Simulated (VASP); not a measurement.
TiAl3H: single point with LDA

System: TiAl3H, a slab with vacuum.

```xyz
10
Lattice="5.0133 0.0000 0.0000 2.1650 4.5217 0.0000 0.0000 0.0000 22.0677" Properties=species:S:1:pos:R:3 pbc="T T T"
Al    2.5067    0.0000    4.0000
Al    1.0825    2.2609    4.0000
Al    0.0000    0.0000    5.3360
Al    1.0825    2.2609    6.7553
Al    2.5067    0.0000    6.7553
Al    3.5892    2.2609    8.0677
Ti    3.5892    2.2609    5.3360
Ti    0.0000    0.0000    7.9983
H    -0.1404   -0.2931   11.0677
H     0.1404    0.2931   11.0677
```

```
Program                : VASP 6.6.1
Task                   : single point
Functional             : LDA
Potentials or basis    : VASP PAW LDA potentials, release 64 (Al, Ti_sv, H)
Cutoff                 : 520 eV
k mesh                 : 6 × 6 × 1
Occupations            : gaussian, width 0.1 eV
Spin                   : no spin polarisation
Dipole correction      : yes
Further INCAR settings : ALGO = Normal; EDIFF = 1e-06; NBANDS = 33
```

| Quantity | Value |
| --- | --- |
| Largest force | 5.742 eV/Å |
| Band gap on the k mesh | zero (bands 22 and 23 overlap by 0.33 eV) |

Forces on the atoms (eV/Å):
```
Al   0.000  0.000  0.580
Al   0.000  0.000  0.580
Al   0.000  0.000 -0.679
Al   0.000  0.000  0.022
Al   0.000  0.000  0.017
Al   0.000  0.000 -0.040
Ti   0.000  0.000 -0.523
Ti   0.000  0.000  0.217
H   -2.454 -5.190 -0.087
H    2.454  5.190 -0.087
```

Levels at points of the mesh, in eV from the Fermi level:
| k point | band 20 | band 21 | band 22 | band 23 | band 24 | band 25 |
| --- | --- | --- | --- | --- | --- | --- |
| (0.00, 0.00, 0.00) | -1.08 | -0.82 | -0.40 | -0.14 | 0.22 | 0.70 |
| (0.50, 0.00, 0.00) | -0.58 | -0.24 | -0.09 | 0.22 | 0.80 | 0.81 |
| (0.00, 0.50, 0.00) | -0.59 | -0.24 | -0.09 | 0.23 | 0.80 | 0.81 |
| (0.50, 0.50, 0.00) | -0.39 | 0.13 | 0.13 | 0.17 | 0.52 | 0.62 |

Wall time 5.9 min on 1 thread of Intel(R) Xeon(R) 6975P-C (Granite Rapids), on a shared host, peak memory 0.61 GiB.
